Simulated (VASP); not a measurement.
# TiSe (Pm-3m) in VASP: notebook

TiSe is run at these levels: PBE; tasks: single point, relaxation of cell and atoms.

Program: VASP 6.6.1. These are calculated values, not measurements. Logs are shortened: lines on timing, memory, paths and dates and some standing lists are left out, and cuts for length are marked.

## (1) The cell of the first run

It takes space group Pm-3m (No. 221, cubic). Conventional cell: a = 3.203 Å, b = 3.203 Å, c = 3.203 Å, α = 90.00°, β = 90.00°, γ = 90.00°. Ti (site symmetry m-3m) has 8 Se at 2.77 Å and 6 Ti at 3.20 Å within 3.7 Å. Se (site symmetry m-3m) has 8 Ti at 2.77 Å and 6 Se at 3.20 Å within 3.7 Å.

## (2) Single point, PBE

INCAR

```
PREC = Accurate
ENCUT = 520
EDIFF = 1E-7
ISMEAR = -1
SIGMA = 0.05
LREAL = False
LASPH = True
NELM = 80
ALGO = Normal
ISIF = 2
LWAVE = False
LCHARG = False
GGA = PE
NBANDS = 16
```

KPOINTS

```
regular mesh
0
Gamma
  8 8 8
```

POSCAR

```
TiSe
1.0
    3.2029330605      0.0000000000      0.0000000000
    0.0000000000      3.2029330605      0.0000000000
    0.0000000000      0.0000000000      3.2029330605
Ti Se
1 1
Direct
    0.0000000000      0.0000000000      0.0000000000
    0.5000000000      0.5000000000      0.5000000000
```

Potentials or basis: VASP PAW PBE potentials, release 64 (Ti_sv, Se).

Run with:

```
> cat potpaw_PBE.64/Ti_sv/POTCAR potpaw_PBE.64/Se/POTCAR > POTCAR
> mpirun -np 1 vasp_std > vasp.out
```

OUTCAR:

```text
PREC = Accurate
   ENCUT = 520
   EDIFF = 1E-7
   ISMEAR = -1
   LREAL = False
   LASPH = True
   NELM = 80
   ISIF = 2
   GGA = PE

 ion  position               nearest neighbor table
   1  0.000  0.000  0.000-   2 2.77   2 2.77   2 2.77   2 2.77   2 2.77   2 2.77   2 2.77   2 2.77

   2  0.500  0.500  0.500-   1 2.77   1 2.77   1 2.77   1 2.77   1 2.77   1 2.77   1 2.77   1 2.77

  LATTYP: Found a simple cubic cell.
 ALAT       =     3.2029330605

  Lattice vectors:

 A1 = (   3.2029330605,   0.0000000000,   0.0000000000)
 A2 = (   0.0000000000,   3.2029330605,   0.0000000000)
 A3 = (   0.0000000000,   0.0000000000,   3.2029330605)

Analysis of symmetry for initial positions (statically):
=====================================================================
 Subroutine PRICEL returns:
 Original cell was already a primitive cell.

 Routine SETGRP: Setting up the symmetry group for a
 simple cubic supercell.

 Subroutine GETGRP returns: Found 48 space group operations
[... 9 lines left out ...]

 Routine SETGRP: Setting up the symmetry group for a
 simple cubic supercell.

 Subroutine GETGRP returns: Found 48 space group operations
[... 11 lines left out ...]
                                     Primitive cell

  volume of cell :      32.8582

  direct lattice vectors                    reciprocal lattice vectors
     3.202933060  0.000000000  0.000000000     0.312213831  0.000000000  0.000000000
     0.000000000  3.202933060  0.000000000     0.000000000  0.312213831  0.000000000
     0.000000000  0.000000000  3.202933060     0.000000000  0.000000000  0.312213831

  length of vectors
     3.202933060  3.202933060  3.202933060     0.312213831  0.312213831  0.312213831

  position of ions in fractional coordinates (direct lattice)
     0.000000000  0.000000000  0.000000000
     0.500000000  0.500000000  0.500000000

  ion indices of the primitive-cell ions
   primitive index   ion index
                 1           1
                 2           2

----------------------------------------------------------------------------------------

 KPOINTS: regular mesh

Automatic generation of k-mesh.
 Grid dimensions read from file:
 generate k-points for:    8    8    8

 Generating k-lattice:

  Cartesian coordinates                     Fractional coordinates (reciprocal lattice)
     0.039026729  0.000000000  0.000000000     0.125000000  0.000000000  0.000000000
     0.000000000  0.039026729  0.000000000     0.000000000  0.125000000  0.000000000
     0.000000000  0.000000000  0.039026729     0.000000000  0.000000000  0.125000000

  Length of vectors
     0.039026729  0.039026729  0.039026729

  Shift w.r.t. Gamma in fractional coordinates (k-lattice)
     0.000000000  0.000000000  0.000000000

 Subroutine IBZKPT returns following result:
 ===========================================

 Found     35 irreducible k-points:

 Following reciprocal coordinates:
            Coordinates               Weight
  0.000000  0.000000  0.000000      1.000000
  0.125000  0.000000  0.000000      6.000000
  0.250000  0.000000  0.000000      6.000000
  0.375000  0.000000  0.000000      6.000000
  0.500000  0.000000  0.000000      3.000000
  0.125000  0.125000  0.000000     12.000000
[... 16 lines left out ...]
  0.375000  0.375000  0.125000     24.000000
  0.500000  0.375000  0.125000     24.000000
 [... further k-points ...]
   k-points           NKPTS =     35   k-points in BZ     NKDIM =     35   number of bands    NBANDS=     16
   number of dos      NEDOS =    301   number of ions     NIONS =      2
   total plane-waves  NPLWV =  13824
   dimension x,y,z NGX =    24 NGY =   24 NGZ =   24
   dimension x,y,z NGXF=    48 NGYF=   48 NGZF=   48
   ions per type =               1   1
   NGX,Y,Z   is equivalent  to a cutoff of  12.46, 12.46, 12.46 a.u.
   NGXF,Y,Z  is equivalent  to a cutoff of  24.91, 24.91, 24.91 a.u.
 SYSTEM =  unknown system
   PREC   = accura    normal or accurate (medium, high low for compatibility)
   ISTART =      0    job   : 0-new  1-cont  2-samecut
   ICHARG =      2    charge: 1-file 2-atom 10-const
   ISPIN  =      1    spin polarized calculation?
   LNONCOLLINEAR =      F non collinear calculations
   LSORBIT =      F    spin-orbit coupling
   LASPH  =      T    aspherical Exc in radial PAW
   ENCUT  =  520.0 eV  38.22 Ry    6.18 a.u.   5.96  5.96  5.96*2*pi/ulx,y,z
   NELM   =     80;   NELMIN=  2; NELMDL= -5     # of ELM steps
   EDIFF  = 0.1E-06   stopping-criterion for ELM
   LREAL  =      F    real-space projection
   EDIFFG = 0.1E-05   stopping-criterion for IOM
   NSW    =      0    number of steps for IOM
   IBRION =     -1    ionic relax: 0-MD 1-quasi-New 2-CG
   NFREE  =      0    steps in history (QN), initial steepest desc. (CG)
   ISIF   =      2    stress and relaxation
   ISYM   =      2    0-nonsym 1-usesym 2-fastsym
   POTIM  = 0.5000    time-step for ionic-motion
   TEBEG  =    0.0;   TEEND  =   0.0 temperature during run
   PSTRESS=    0.0 pullay stress
   NELECT =      18.0000    total number of electrons
   NUPDOWN=      -1.0000    fix difference up-down
   EMIN   =  10.00;   EMAX   =-10.00  energy-range for DOS
   EFERMI =   0.00;   METHOD = LEGACY
   ISMEAR =    -1;   SIGMA  =   0.05  broadening in eV -4-tet -1-fermi 0-gaus
   EFERMI_NEDOS =   21; number of points for ismear=-14 and -15
   IALGO  =     38    algorithm
   IMIX   =      4    mixing-type and parameters
     AMIX     =   0.40;   BMIX     =  1.00
     AMIX_MAG =   1.60;   BMIX_MAG =  1.00
  volume/ion in A,a.u.               =      16.43       110.87
  Fermi-wavevector in a.u.,A,eV,Ry     =   1.339526  2.531337 24.413339  1.794330
  Thomas-Fermi vector in A             =   2.467911
   LORBIT       =      0    0 simple, 1 ext, 2 COOP (PROOUT), +10 PAW based schemes
   GGA     = PE    functional components
   LHFCALC =     F    Hartree Fock is set to
   AEXX    =    0.0000 exact exchange contribution
   IVDW    =     0    specifies the selected vdW correction
   LEPSILON=     F    determine dielectric tensor
   LRPA    =     F    only Hartree local field effects (RPA)
 non-spin polarized calculation
  energy-cutoff  :      520.00
  volume of cell :       32.86
 maximum number of plane-waves:       912
 NGX is ok and might be reduce to    24
   NGX = 11   NGY = 11   NGZ = 11

 number of electron      17.9999992 magnetization

 Free energy of the ion-electron system (eV)
  ---------------------------------------------------
  ext. energy  EPLUGINS =         0.00000000
  ---------------------------------------------------
  free energy    TOTEN  =       -13.03835742 eV

  energy without entropy =      -13.03188298  energy(sigma->0) =      -13.03512020

 E-fermi :   9.1958     XC(G=0): -11.6321

 val. band max:        9.1577208090   @ k =   0.5000   0.5000   0.0000
 cond. band min:       9.1980737645   @ k =   0.2500   0.2500   0.2500
 fundamental gap:      0.0403529555
 Fermi energy:         9.1958439126

 k-point     1 :       0.0000    0.0000    0.0000
  band No.  band energies     occupation
      1     -48.1895      2.00000
      2     -24.3975      2.00000
      3     -24.3975      2.00000
      4     -24.3975      2.00000
      5      -6.7033      2.00000
      6       7.3899      2.00000
[... 8 lines left out ...]
     15      17.3433      0.00000
     16      17.3433      0.00000

 k-point     2 :       0.1250    0.0000    0.0000
  band No.  band energies     occupation
      1     -48.1875      2.00000
      2     -24.4218      2.00000
      3     -24.3951      2.00000
      4     -24.3951      2.00000
      5      -6.5368      2.00000
      6       5.6231      2.00000
[... 8 lines left out ...]
     15      17.0398      0.00000
     16      17.9518      0.00000

 k-point     3 :       0.2500    0.0000    0.0000
  band No.  band energies     occupation
      1     -48.1828      2.00000
      2     -24.4801      2.00000
      3     -24.3895      2.00000
      4     -24.3895      2.00000
      5      -6.0856      2.00000
      6       3.5416      2.00000
[... 8 lines left out ...]
     15      16.2902      0.00000
     16      19.5719      0.00000

 k-point     4 :       0.3750    0.0000    0.0000
  band No.  band energies     occupation
      1     -48.1780      2.00000
      2     -24.5379      2.00000
      3     -24.3839      2.00000
      4     -24.3839      2.00000
      5      -5.5305      2.00000
      6       1.9063      2.00000
[... 8 lines left out ...]
     15      15.5161      0.00000
     16      18.6129      0.00000

 k-point     5 :       0.5000    0.0000    0.0000
  band No.  band energies     occupation
      1     -48.1760      2.00000
      2     -24.5617      2.00000
      3     -24.3816      2.00000
      4     -24.3816      2.00000
      5      -5.2512      2.00000
      6       1.2558      2.00000
[... 8 lines left out ...]
     15      15.1858      0.00000
     16      17.8082      0.00000

 k-point     6 :       0.1250    0.1250    0.0000
  band No.  band energies     occupation
      1     -48.1856      2.00000
      2     -24.4210      2.00000
      3     -24.4174      2.00000
      4     -24.3929      2.00000
      5      -6.3772      2.00000
      6       5.6409      2.00000
[... 8 lines left out ...]
     15      17.3385      0.00000
     16      18.0640      0.00000
[... 267 lines left out ...]
 k-point    21 :       0.3750    0.2500    0.1250
  band No.  band energies     occupation
      1     -48.1695      2.00000
      2     -24.5212      2.00000
      3     -24.4584      2.00000
      4     -24.3990      2.00000
      5      -5.0074      2.00000
      6       2.7387      2.00000
[... 8 lines left out ...]
     15      17.0340      0.00000
     16      18.1039      0.00000

 k-point    22 :       0.5000    0.2500    0.1250
  band No.  band energies     occupation
      1     -48.1675      2.00000
      2     -24.5438      2.00000
      3     -24.4553      2.00000
      4     -24.3966      2.00000
      5      -4.7964      2.00000
      6       2.1889      2.00000
[... 8 lines left out ...]
     15      16.9088      0.00000
     16      17.4019      0.00000

 k-point    23 :       0.3750    0.3750    0.1250
  band No.  band energies     occupation
      1     -48.1649      2.00000
      2     -24.5137      2.00000
      3     -24.5102      2.00000
      4     -24.3937      2.00000
      5      -4.6585      2.00000
      6       3.1837      2.00000
[... 8 lines left out ...]
     15      17.1480      0.00000
     16      18.4501      0.00000

 k-point    24 :       0.5000    0.3750    0.1250
  band No.  band energies     occupation
      1     -48.1629      2.00000
      2     -24.5340      2.00000
      3     -24.5081      2.00000
      4     -24.3915      2.00000
      5      -4.4939      2.00000
      6       2.8440      2.00000
[... 8 lines left out ...]
     15      17.5202      0.00000
     16      17.8297      0.00000

 [... further k-points ...]
[... 5 lines left out ...]
  --------------------------------------------------------------------------------------
  -------------------------------------------------------------------------------------
  Total        0.0365173      0.0365173      0.0365173      0.0000000      0.0000000     -0.0000000
  in kB        1.7805955      1.7805955      1.7805955      0.0000000      0.0000000     -0.0000000
  external PRESSURE =       1.7805955 kB  Pullay stress =       0.0000000 kB

 VOLUME and BASIS-vectors are now :
 -----------------------------------------------------------------------------
  energy-cutoff  :      520.00
  volume of cell :       32.86
      direct lattice vectors                 reciprocal lattice vectors
     3.202933060  0.000000000  0.000000000     0.312213831  0.000000000  0.000000000
     0.000000000  3.202933060  0.000000000     0.000000000  0.312213831  0.000000000
     0.000000000  0.000000000  3.202933060     0.000000000  0.000000000  0.312213831

 POSITION                                       TOTAL-FORCE (eV/Angst)
 -----------------------------------------------------------------------------------
      0.00000      0.00000      0.00000         0.000000      0.000000      0.000000
      1.60147      1.60147      1.60147         0.000000      0.000000      0.000000
 -----------------------------------------------------------------------------------
    total drift:                               -0.000000      0.000000      0.000000

  FREE ENERGIE OF THE ION-ELECTRON SYSTEM (eV)
  ---------------------------------------------------
  free  energy   TOTEN  =       -13.0383574240 eV

  energy  without entropy=      -13.0318829765  energy(sigma->0) =      -13.03512020
```

Run time: 7.8 s. Hardware: 1 thread of Intel Xeon 6975P-C (Granite Rapids), shared host; peak memory 0.14 GiB.

What came out:

```yaml
Free_energy: -13.0384 eV
Pressure: 0.2 GPa
Band_gap_on_the_k_mesh: zero (band 9 reaches 11.45 eV, above the bottom of band 10 at 7.53 eV)
```

Levels at points of the mesh, in eV from the Fermi level:
| k point | band 6 | band 7 | band 8 | band 9 | band 10 | band 11 | band 12 | band 13 |
| --- | --- | --- | --- | --- | --- | --- | --- | --- |
| (0.00, 0.00, 0.00) | -1.81 | -1.81 | -1.67 | -1.67 | -1.67 | 1.33 | 1.33 | 1.33 |
| (0.50, 0.00, 0.00) | -7.94 | -2.51 | -2.51 | -0.97 | 1.51 | 2.03 | 3.59 | 3.59 |
| (0.50, 0.50, 0.00) | -5.98 | -5.98 | -1.85 | -0.04 | 0.27 | 0.27 | 0.96 | 2.19 |
| (0.50, 0.50, 0.50) | -6.24 | -6.24 | -6.24 | 2.25 | 2.25 | 2.41 | 2.41 | 2.41 |

## (3) Relaxation of cell and atoms, PBE

This run uses another cell than the first one, of 19.71 Å³/atom, 1.200 times its volume.

INCAR

```
SYSTEM = TiSe
ALGO = Normal ; EDIFF = 1E-6
EDIFFG = -0.01 ; ENCUT = 600
GGA = PE ; IBRION = 2
ISIF = 3 ; ISMEAR = -1
LASPH = .True. ; LCHARG = .False.
LREAL = .False. ; LWAVE = .False.
NELM = 100 ; NSW = 60
PREC = Accurate ; SIGMA = 0.05
```

KPOINTS

```
k-points
0
Gamma
  8 8 8
  0 0 0
```

POSCAR

```
TiSe
1.0
    3.4034008100      0.0000000000      0.0000000000
    0.0000000000      3.4034008100      0.0000000000
    0.0000000000      0.0000000000      3.4034008100
Ti Se
1 1
Direct
    0.0000000000      0.0000000000      0.0000000000
    0.5000000000      0.5000000000      0.5000000000
```

Potentials or basis: VASP PAW PBE potentials, release 64 (Ti_sv, Se).

Run with:

```
> cat potpaw_PBE.64/Ti_sv/POTCAR potpaw_PBE.64/Se/POTCAR > POTCAR
> mpirun -np 1 vasp_std > vasp.out
```

Run time: 33 s. Hardware: 1 thread of Intel Xeon 6975P-C (Granite Rapids), shared host; peak memory 0.17 GiB.

It converged, with:

```yaml
Free_energy: -13.0404 eV
Relaxed_volume: 16.46 Å³/atom
Relaxed_cell: a = 3.205 Å, b = 3.205 Å, c = 3.205 Å, α = 90.00°, β = 90.00°, γ = 90.00°
Space_group_after_relaxing_to_0.05_Å: Pm-3m (No. 221)
Energy_gained_by_relaxing: 169.2 meV/atom
Ionic_steps: 3
Pressure_after_relaxing: -0.1 GPa
Band_gap_on_the_k_mesh: zero (band 9 reaches 11.42 eV, above the bottom of band 10 at 7.50 eV)
```

The path:
| step | energy change (eV) | largest force (eV/Å) | pressure (GPa) | volume (Å³) |
| --- | --- | --- | --- | --- |
| 1 | 0.0000 | 0.0000 | -14.11 | 39.42 |
| 2 | -0.2534 | 0.0000 | 11.32 | 30.32 |
| 3 | -0.3383 | 0.0000 | -0.06 | 32.92 |

Final structure:
```
Ti Se
1.0
     3.20499    0.00000    0.00000
     0.00000    3.20499    0.00000
     0.00000    0.00000    3.20499
Ti Se
1 1
Direct
  0.00000 0.00000 0.00000
  0.50000 0.50000 0.50000
```

Levels at points of the mesh, in eV from the Fermi level:
| k point | band 5 | band 6 | band 7 | band 8 | band 9 | band 10 | band 11 | band 12 | band 13 |
| --- | --- | --- | --- | --- | --- | --- | --- | --- | --- |
| (0.00, 0.00, 0.00) | -15.89 | -1.80 | -1.80 | -1.67 | -1.67 | -1.67 | 1.32 | 1.32 | 1.32 |
| (0.50, 0.00, 0.00) | -14.44 | -7.93 | -2.51 | -2.51 | -0.96 | 1.51 | 2.02 | 3.58 | 3.58 |
| (0.50, 0.50, 0.00) | -13.69 | -5.97 | -5.97 | -1.85 | -0.04 | 0.27 | 0.27 | 0.96 | 2.18 |
| (0.50, 0.50, 0.50) | -12.35 | -6.23 | -6.23 | -6.23 | 2.24 | 2.24 | 2.41 | 2.41 | 2.41 |

Caveat: the volume moved by over 15 % at a fixed basis, so the end points are rough.
